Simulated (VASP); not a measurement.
# H7C2Cl in VASP: notebook

Runs on H7C2Cl. Level: PBE+D3(BJ). Tasks: single point.

Everything below comes from runs of VASP 6.6.1. Logs are shortened: lines on timing, memory, paths and dates and some standing lists are left out, and cuts for length are marked.

### 1 The cell of the first run

The cell holds a disordered packing, 30 atoms: a = 8.455 Å, b = 8.455 Å, c = 8.455 Å, α = 90.00°, β = 90.00°, γ = 90.00°.

### 2 Single point, PBE+D3(BJ)

Input file INCAR:

```
PREC = Accurate
ENCUT = 520
EDIFF = 1E-6
ISMEAR = -1
SIGMA = 0.05
LREAL = False
LASPH = True
NELM = 120
ALGO = Normal
ISIF = 2
LWAVE = False
LCHARG = False
GGA = PE
IVDW = 12
NELECT = 75.0
NBANDS = 54
GGA_COMPAT = False
```

Input file KPOINTS:

```
Automatic mesh
0
Gamma
  1 1 1
```

Input file POSCAR:

```
H7C2Cl
1.0
    8.4553600000      0.0000000000      0.0000000000
    0.0000000000      8.4553600000      0.0000000000
    0.0000000000      0.0000000000      8.4553600000
C Cl H
6 3 21
Direct
    0.8556111153      0.0412401128      0.3810600613
    0.5434186126      0.0624219430      0.5929966317
    0.5555056201      0.6655068501      0.0831188737
    0.9322015857      0.4414832721      0.3626102259
    0.1798622412      1.0042978655      0.7873940317
    0.9432241797      0.4028450592      0.9300491049
    0.9361399160     -0.0329022064      0.1944328804
    0.6476365288      0.0454977671      0.7763950914
    0.4394490595      0.7262020777      0.2482212466
    0.7656208606     -0.0475556333      0.4162093631
    0.9544596564      0.0373254362      0.4714642546
    0.8066953979      0.1638369035      0.3937620634
    0.5408048859      0.1668645687      0.5204036256
    0.5920859668     -0.0439248004      0.5135558983
    0.4196391401      0.0459826666      0.6283115089
    0.4827470386      0.5887862847      0.0083733868
    0.6099799417      0.7653843243      0.0434635545
    0.6494342050      0.5868703402      0.1128041857
    0.9125217613      0.5679947394      0.4064877190
    0.8178953942      0.3871981796      0.3506533134
    0.9844288120      0.3746617530      0.4650304659
    1.0025238429      0.4321755667      0.2531057223
    0.0840413655      1.0217542482      0.6950029331
    0.2473578890      0.9066320062      0.7296909889
    0.1389059721      0.9704731673      0.9104402415
    0.2386533512      1.1139206373      0.8085995156
    0.8613589486      0.5060695228      0.9742104417
    0.9262290429      0.2945587178      1.0036237369
    1.0536393483      0.4402414563      0.9278020096
    0.9147333762      0.3799010332      0.8111304545
```

Potentials or basis: VASP PAW PBE potentials, release 64 (C, Cl, H).

Command:

```sh
cat potpaw_PBE.64/C/POTCAR potpaw_PBE.64/Cl/POTCAR potpaw_PBE.64/H/POTCAR > POTCAR
mpirun -np 1 vasp_gam > vasp.out
```

OUTCAR:

```text
PREC = Accurate
   ENCUT = 520
   EDIFF = 1E-6
   ISMEAR = -1
   LREAL = False
   LASPH = True
   NELM = 120
   ISIF = 2
   GGA = PE
   IVDW = 12
   NELECT = 75.0
 IVDW          = 12

 ion  position               nearest neighbor table
   1  0.856  0.041  0.381-  10 1.11  12 1.12  11 1.13   7 1.83
   2  0.543  0.062  0.593-  13 1.08  15 1.10  14 1.20   8 1.79
   3  0.556  0.666  0.083-  17 1.02  18 1.07  16 1.09   9 1.78
   4  0.932  0.441  0.363-  20 1.07  22 1.10  21 1.12  19 1.14
   5  0.180  0.004  0.787-  26 1.07  24 1.12  25 1.13  23 1.14
   6  0.943  0.403  0.930-  29 0.99  30 1.05  28 1.12  27 1.17
   7  0.936  0.967  0.194-   1 1.83
   8  0.648  0.045  0.776-   2 1.79
   9  0.439  0.726  0.248-   3 1.78
  10  0.766  0.952  0.416-   1 1.11
  11  0.954  0.037  0.471-   1 1.13
  12  0.807  0.164  0.394-   1 1.12
[... 16 lines left out ...]
  29  0.054  0.440  0.928-   6 0.99
  30  0.915  0.380  0.811-   6 1.05

  LATTYP: Found a simple cubic cell.
 ALAT       =     8.4553600000

  Lattice vectors:

 A1 = (   8.4553600000,   0.0000000000,   0.0000000000)
 A2 = (   0.0000000000,   8.4553600000,   0.0000000000)
 A3 = (   0.0000000000,   0.0000000000,   8.4553600000)

Analysis of symmetry for initial positions (statically):
=====================================================================
 Subroutine PRICEL returns:
 Original cell was already a primitive cell.

 Routine SETGRP: Setting up the symmetry group for a
 simple cubic supercell.

 Subroutine GETGRP returns: Found  1 space group operations
 (whereof  1 operations were pure point group operations)
 out of a pool of 48 trial point group operations.

The static configuration has the point symmetry C_1 .

Analysis of symmetry for dynamics (positions and initial velocities):
=====================================================================
 Subroutine PRICEL returns:
 Original cell was already a primitive cell.

 Routine SETGRP: Setting up the symmetry group for a
 simple cubic supercell.

 Subroutine GETGRP returns: Found  1 space group operations
 (whereof  1 operations were pure point group operations)
 out of a pool of 48 trial point group operations.

The dynamic configuration has the point symmetry C_1 .

 Subroutine INISYM returns: Found  1 space group operations
 (whereof  1 operations are pure point group operations),
 and found     1 'primitive' translations

----------------------------------------------------------------------------------------

                                     Primitive cell

  volume of cell :     604.5000

  direct lattice vectors                    reciprocal lattice vectors
     8.455360000  0.000000000  0.000000000     0.118268175  0.000000000  0.000000000
     0.000000000  8.455360000  0.000000000     0.000000000  0.118268175  0.000000000
     0.000000000  0.000000000  8.455360000     0.000000000  0.000000000  0.118268175

  length of vectors
     8.455360000  8.455360000  8.455360000     0.118268175  0.118268175  0.118268175

  position of ions in fractional coordinates (direct lattice)
     0.855611115  0.041240113  0.381060061
     0.543418613  0.062421943  0.592996632
     0.555505620  0.665506850  0.083118874
     0.932201586  0.441483272  0.362610226
     0.179862241  0.004297865  0.787394032
     0.943224180  0.402845059  0.930049105
[... 22 lines left out ...]
     0.053639348  0.440241456  0.927802010
     0.914733376  0.379901033  0.811130455

  ion indices of the primitive-cell ions
   primitive index   ion index
                 1           1
                 2           2
                 3           3
                 4           4
                 5           5
                 6           6
[... 22 lines left out ...]
                29          29
                30          30

----------------------------------------------------------------------------------------

 KPOINTS: Automatic mesh

Automatic generation of k-mesh.
 Grid dimensions read from file:
 generate k-points for:    1    1    1

 Generating k-lattice:

  Cartesian coordinates                     Fractional coordinates (reciprocal lattice)
     0.118268175  0.000000000  0.000000000     1.000000000  0.000000000  0.000000000
     0.000000000  0.118268175  0.000000000     0.000000000  1.000000000  0.000000000
     0.000000000  0.000000000  0.118268175     0.000000000  0.000000000  1.000000000

  Length of vectors
     0.118268175  0.118268175  0.118268175

  Shift w.r.t. Gamma in fractional coordinates (k-lattice)
     0.000000000  0.000000000  0.000000000

 Subroutine IBZKPT returns following result:
 ===========================================

 Found      1 irreducible k-points:

 Following reciprocal coordinates:
            Coordinates               Weight
  0.000000  0.000000  0.000000      1.000000
   k-points           NKPTS =      1   k-points in BZ     NKDIM =      1   number of bands    NBANDS=     54
   number of dos      NEDOS =    301   number of ions     NIONS =     30
   total plane-waves  NPLWV = 262144
   dimension x,y,z NGX =    64 NGY =   64 NGZ =   64
   dimension x,y,z NGXF=   128 NGYF=  128 NGZF=  128
   ions per type =               6   3  21
   NGX,Y,Z   is equivalent  to a cutoff of  12.58, 12.58, 12.58 a.u.
   NGXF,Y,Z  is equivalent  to a cutoff of  25.17, 25.17, 25.17 a.u.
 SYSTEM =  unknown system
   PREC   = accura    normal or accurate (medium, high low for compatibility)
   ISTART =      0    job   : 0-new  1-cont  2-samecut
   ICHARG =      2    charge: 1-file 2-atom 10-const
   ISPIN  =      1    spin polarized calculation?
   LNONCOLLINEAR =      F non collinear calculations
   LSORBIT =      F    spin-orbit coupling
   LASPH  =      T    aspherical Exc in radial PAW
   ENCUT  =  520.0 eV  38.22 Ry    6.18 a.u.  15.72 15.72 15.72*2*pi/ulx,y,z
   NELM   =    120;   NELMIN=  2; NELMDL= -5     # of ELM steps
   EDIFF  = 0.1E-05   stopping-criterion for ELM
   LREAL  =      F    real-space projection
   EDIFFG = 0.1E-04   stopping-criterion for IOM
   NSW    =      0    number of steps for IOM
   IBRION =     -1    ionic relax: 0-MD 1-quasi-New 2-CG
   NFREE  =      0    steps in history (QN), initial steepest desc. (CG)
   ISIF   =      2    stress and relaxation
   ISYM   =      2    0-nonsym 1-usesym 2-fastsym
   POTIM  = 0.5000    time-step for ionic-motion
   TEBEG  =    0.0;   TEEND  =   0.0 temperature during run
   PSTRESS=    0.0 pullay stress
   NELECT =      75.0000    total number of electrons
   NUPDOWN=      -1.0000    fix difference up-down
   EMIN   =  10.00;   EMAX   =-10.00  energy-range for DOS
   EFERMI =   0.00;   METHOD = LEGACY
   ISMEAR =    -1;   SIGMA  =   0.05  broadening in eV -4-tet -1-fermi 0-gaus
   EFERMI_NEDOS =   21; number of points for ismear=-14 and -15
   IALGO  =     38    algorithm
   IMIX   =      4    mixing-type and parameters
     AMIX     =   0.40;   BMIX     =  1.00
     AMIX_MAG =   1.60;   BMIX_MAG =  1.00
  volume/ion in A,a.u.               =      20.15       135.98
  Fermi-wavevector in a.u.,A,eV,Ry     =   0.816513  1.542986  9.070917  0.666694
  Thomas-Fermi vector in A             =   1.926795
   LORBIT       =      0    0 simple, 1 ext, 2 COOP (PROOUT), +10 PAW based schemes
   GGA     = PE    functional components
   LHFCALC =     F    Hartree Fock is set to
   AEXX    =    0.0000 exact exchange contribution
   IVDW    =    12    specifies the selected vdW correction
   LEPSILON=     F    determine dielectric tensor
   LRPA    =     F    only Hartree local field effects (RPA)
 non-spin polarized calculation
  energy-cutoff  :      520.00
  volume of cell :      604.50
 maximum number of plane-waves:      8140
 NGX is ok and might be reduce to    64

 number of electron      74.9999997 magnetization

 Free energy of the ion-electron system (eV)
  ---------------------------------------------------
  ext. energy  EPLUGINS =         0.00000000
  ---------------------------------------------------
  free energy    TOTEN  =      -131.48352040 eV

  energy without entropy =     -131.40035008  energy(sigma->0) =     -131.44193524

 E-fermi :   0.8707     XC(G=0):  -6.3179

 val. band max:        0.6215913461   @ k =   0.0000   0.0000   0.0000
 cond. band min:       0.8727850071   @ k =   0.0000   0.0000   0.0000
 fundamental gap:      0.2511936610
 Fermi energy:         0.8706767801

 k-point     1 :       0.0000    0.0000    0.0000
  band No.  band energies     occupation
      1     -19.4017      2.00000
      2     -19.3813      2.00000
      3     -18.7326      2.00000
      4     -16.2157      2.00000
      5     -15.9334      2.00000
      6     -15.9006      2.00000
[... 41 lines left out ...]
     48       2.6041      0.00000
     49       2.6483      0.00000
 [bands above 49 left out]

------------------------ aborting loop because EDIFF is reached ----------------------------------------

 Edisp (eV)   -0.82025

 E8    (eV) :    -0.1966

  FORCE on cell =-STRESS in cart. coord.  units (eV):
  Direction    XX          YY          ZZ          XY          YZ          ZX
  --------------------------------------------------------------------------------------
  -------------------------------------------------------------------------------------
  Total      33.63161    23.67471    36.83548     3.59952    -0.85903    -1.51817
  in kB      89.13781    62.74786    97.62940     9.54022    -2.27680    -4.02379
  external pressure =       83.17 kB  Pullay stress =        0.00 kB

 VOLUME and BASIS-vectors are now :
 -----------------------------------------------------------------------------
  energy-cutoff  :      520.00
  volume of cell :      604.50
      direct lattice vectors                 reciprocal lattice vectors
     8.455360000  0.000000000  0.000000000     0.118268175  0.000000000  0.000000000
     0.000000000  8.455360000  0.000000000     0.000000000  0.118268175  0.000000000
     0.000000000  0.000000000  8.455360000     0.000000000  0.000000000  0.118268175

 POSITION                                       TOTAL-FORCE (eV/Angst)
 -----------------------------------------------------------------------------------
      7.23450      0.34870      3.22200        -0.623860      1.337700      3.660902
      4.59480      0.52780      5.01400        -1.613570     -2.597831     -2.364115
      4.69700      5.62710      0.70280        -0.158074     -2.896308     -0.841427
      7.88210      3.73290      3.06600         0.553901      0.457082      0.884377
      1.52080      0.03634      6.65770        -1.216634     -0.905470     -0.037771
      7.97530      3.40620      7.86390        -4.838574     -0.476289      2.057525
[... 22 lines left out ...]
      0.45354      3.72240      7.84490         4.639037      1.458431      0.411372
      7.73440      3.21220      6.85840        -0.793587     -0.330274     -1.375622
 -----------------------------------------------------------------------------------
    total drift:                               -0.000726     -0.000781      0.000134

  FREE ENERGIE OF THE ION-ELECTRON SYSTEM (eV)
  ---------------------------------------------------
  free  energy   TOTEN  =      -132.3037668151 eV

  energy  without entropy=     -132.2205964860  energy(sigma->0) =     -132.26218165
```

Run time: 75 s. Hardware: 1 thread of Intel Xeon 8481C, shared host; peak memory 0.56 GiB.

What came out:

* Free energy: -132.3038 eV
* Largest force: 5.279 eV/Å
* Dispersion energy per atom: -0.027 eV

Forces on the atoms (eV/Å):
```
C   -0.624  1.338  3.661
C   -1.614 -2.598 -2.364
C   -0.158 -2.896 -0.841
C    0.554  0.457  0.884
C   -1.217 -0.905 -0.038
C   -4.839 -0.476  2.058
Cl   1.067 -0.979 -2.872
Cl   1.582  0.143  1.860
Cl  -1.538  0.744  2.425
H    0.381  0.203 -0.059
H   -0.425 -0.131 -0.534
H   -0.155 -0.360 -0.370
H    0.674  1.166 -0.177
H   -1.297  1.476  1.374
H    0.190 -0.383 -0.393
H   -0.240  0.484 -0.559
H    0.970  2.615 -1.816
H    0.912 -0.817  0.800
H    0.357 -0.832 -0.517
H   -0.696 -0.079 -0.435
H    0.097  0.475 -0.744
H   -0.128  0.083  0.473
H    0.360  0.007  1.123
H    0.144  0.336  0.594
H   -0.101 -0.180 -1.194
H    0.842  0.918 -0.405
H    0.968 -1.386 -0.632
H    0.087  0.449 -0.336
H    4.639  1.458  0.411
H   -0.794 -0.330 -1.376
```

Caveat: the k points lie up to 0.74 Å⁻¹ apart, too coarse for converged energies and pressures of a metal; the cell carries a net charge on a neutralising background, which shifts energy and pressure; the cell is charged against a uniform background, so pressure and absolute levels hang on convention; an odd number of electrons without spin polarisation forces a metal; a magnetic or distorted state may lie lower.

(Continued in part 2 of 2.)
